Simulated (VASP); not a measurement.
Wanted: the native input for a VASP 6.6.1 run.

```
Task                   : single point
Functional             : LDA
Potentials or basis    : VASP PAW LDA potentials, release 64 (Si, Au)
Cutoff                 : 520 eV
k mesh                 : 2 × 2 × 2
Occupations            : fermi-dirac, width 0.02 eV
Spin                   : collinear spin
Starting moments       : [0.0, 0.0, 0.0, 0.0, 0.0, 0.0, 0.0, 0.0, 0.0, 0.0, 0.0, 0.0, 0.0, 0.0, 0.0, 0.0, 1.0] μB
Dipole correction      : no
Further INCAR settings : LREAL = Auto; ALGO = Normal; EDIFF = 1e-06; NBANDS = 56
```

The structure of Si16Au (a cell with a defect) lies in POSCAR:

```
Si16Au
1.0
    0.0000000000      5.4300000000      5.4300000000
    5.4300000000      0.0000000000      5.4300000000
    5.4300000000      5.4300000000      0.0000000000
Si Au
16 1
Direct
    0.0123964256      0.0122515322      0.0148691085
    0.1361654864      0.1357891818      0.1375522761
   -0.0049761752     -0.0053638300      0.5113871596
    0.1094156197      0.1088098812      0.6534482638
   -0.0057386424      0.5090107195     -0.0048406435
    0.1083414160      0.6517042529      0.1088830734
   -0.0330762415      0.5070892188      0.5103024282
    0.1089290176      0.6231070466      0.6234764601
    0.5093878605     -0.0059220154     -0.0054575381
    0.6517347511      0.1086475131      0.1081507079
    0.5077540836     -0.0331988168      0.5094881652
    0.6234978717      0.1089109998      0.6228565599
    0.5085877558      0.5084164593     -0.0341753794
    0.6229057523      0.6227553867      0.1077687075
    0.4822167315      0.4821798800      0.4813681458
    0.6055074869      0.6052472308      0.6044856545
    0.3082798002      0.3084650595      0.3069897505
```

The input as run:

INCAR

```
PREC     = Accurate       # precision mode
ENCUT    = 520            # plane-wave cutoff, eV
EDIFF    = 1E-6           # SCF threshold, eV
ISMEAR   = -1             # smearing method
SIGMA    = 0.02           # smearing width, eV
LREAL    = Auto         
LASPH    = True           # aspherical terms in the spheres
NELM     = 150            # most SCF steps
ALGO     = Normal         # electronic algorithm
ISIF     = 2              # what is computed and relaxed
LWAVE    = False          # write WAVECAR
LCHARG   = False          # write CHGCAR
ISPIN    = 2              # spin polarisation
MAGMOM   = 0 0 0 0 0 0 0 0 0 0 0 0 0 0 0 0 1 # initial moments
LORBIT   = 11             # projections on sites
LMAXMIX  = 4              # l up to which the mixer works
NBANDS   = 56             # bands
```

KPOINTS

```
Automatic mesh
0
Gamma
  2 2 2
```

Potentials or basis: VASP PAW LDA potentials, release 64 (Si, Au).

The run is started by

```console
$ cat potpaw_LDA.64/Si/POTCAR potpaw_LDA.64/Au/POTCAR > POTCAR
$ mpirun -np 1 vasp_std > vasp.out
```

It gave:

```yaml
Pressure: 2.9 GPa
Largest_force: 0.103 eV/Å
Net_moment: 0.00 μB per cell
Valence_electrons_inside_the_program's_atomic_spheres: Si 1.73, 1.71, 1.69 (each value once); Au 10.08
```

Caveat: the k points lie up to 0.50 Å⁻¹ apart.

Run time: 11 min on 1 thread of Intel Xeon 8481C (shared host), peak memory 0.5 GiB.
